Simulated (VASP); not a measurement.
Input of a VASP 6.6.1 run:

The input INCAR:

```
ALGO = Normal ; EDIFF = 1E-6
ENCUT = 600 ; GGA = PE
GGA_COMPAT = F ; ISIF = 2
ISMEAR = 0 ; LASPH = T
LCHARG = T ; LELF = T
LREAL = F ; LVHAR = T
LWAVE = F ; NBANDS = 20
NELM = 120 ; PREC = Accurate
SIGMA = 0.01
```

File KPOINTS:

```
k-points
0
Gamma
  6 6 6
```

The input POSCAR:

```
ZnF2
1.0
    0.0000000000      2.4926535285      2.4926535285
    2.4926535285      0.0000000000      2.4926535285
    2.4926535285      2.4926535285      0.0000000000
Zn F
1 2
Direct
    0.0000000000      0.0000000000      0.0000000000
    0.2500000000      0.2500000000      0.2500000000
    0.7500000000      0.7500000000      0.7500000000
```

Potentials or basis: VASP PAW PBE potentials, release 64 (Zn, F).

Launch:

```bash
$ cat potpaw_PBE.64/Zn/POTCAR potpaw_PBE.64/F/POTCAR > POTCAR
$ mpirun -np 1 vasp_std > vasp.out
```

(1) What does it give for the pressure?

(2) What does it give for the band gap on the k mesh?

Results:

(1) 7.5 GPa.

(2) 3.54 eV, indirect (least direct gap 4.19 eV).

Run time: the PBE single point behind this (3 atoms in its input) took 7.4 s of wall time on one MPI rank of Intel Xeon 6975P-C (Granite Rapids). The host was shared with other jobs, which can slow a run.
